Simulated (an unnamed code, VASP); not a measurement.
## SnSe2: VASP beside the unnamed code

```
CELL_PARAMETERS angstrom
4.13713 0.00000 0.00000
-2.06856 3.58286 0.00000
0.00000 0.00000 5.62161
ATOMIC_POSITIONS crystal
Sn 0.00000 0.00000 0.00000
Se 0.33333 0.66667 0.24127
Se 0.66667 0.33333 0.75873
```

Alike in both runs: task single point; functional r2SCAN; k mesh 12 × 12 × 6; occupations gaussian, width 0.05 eV; no spin polarisation.

```csv
,VASP,unnamed code
version,VASP 6.6.1,unnamed code
potentials or method,"VASP PAW PBE potentials, release 64 (Sn_d, Se)","scalar-relativistic, plane waves, PAW"
plane-wave cutoff (eV),520,500
valence electrons in the cell,26,46
```

|  | VASP | unnamed code | unnamed code less VASP |
| --- | --- | --- | --- |
| gap on the k mesh at the Fermi level (eV) | 0.04 | 0.04 | +0.003 |
| least direct gap on the mesh (eV) | 0.04 | 0.04 | +0.003 |
| pressure (GPa) | -1.0 | -1.0 | -0.03 |
| traceless stress, the component that is largest in VASP (GPa) | 5.46 | 5.49 | +0.023 |
| rms of the force components (eV/Å) | 0.388 | 0.384 | -0.0039 |

VASP's potentials were made for PBE, not for r2SCAN. Atom by atom the forces differ by 0.004 eV/Å (rms over components). With one functional, cell and mesh, what is left measures potentials, basis and numerics. VASP's potentials hold 26 valence electrons a cell and the unnamed code's 46, so a difference there can come from the potentials and not from the codes.

Time and hardware:

|  | VASP | unnamed code |
| --- | --- | --- |
| wall time | not given | 30 s |
| run on | 1 core | 1 thread |
| processor | Intel Xeon Platinum 8488C (Sapphire Rapids) | Arm Neoverse V2 |
| launch command | `mpirun -np 1 vasp_std > vasp.out` | `dft run input.yaml --threads 1 --pin off --max-ram 2560MiB --backend cpu --events-out ev --progress --plain --runs-dir out` |

Each run was timed once on a shared host, so it is rough. A run may also have computed things that aren't shown. The unnamed code was a development build. These times show the scale of the cost.
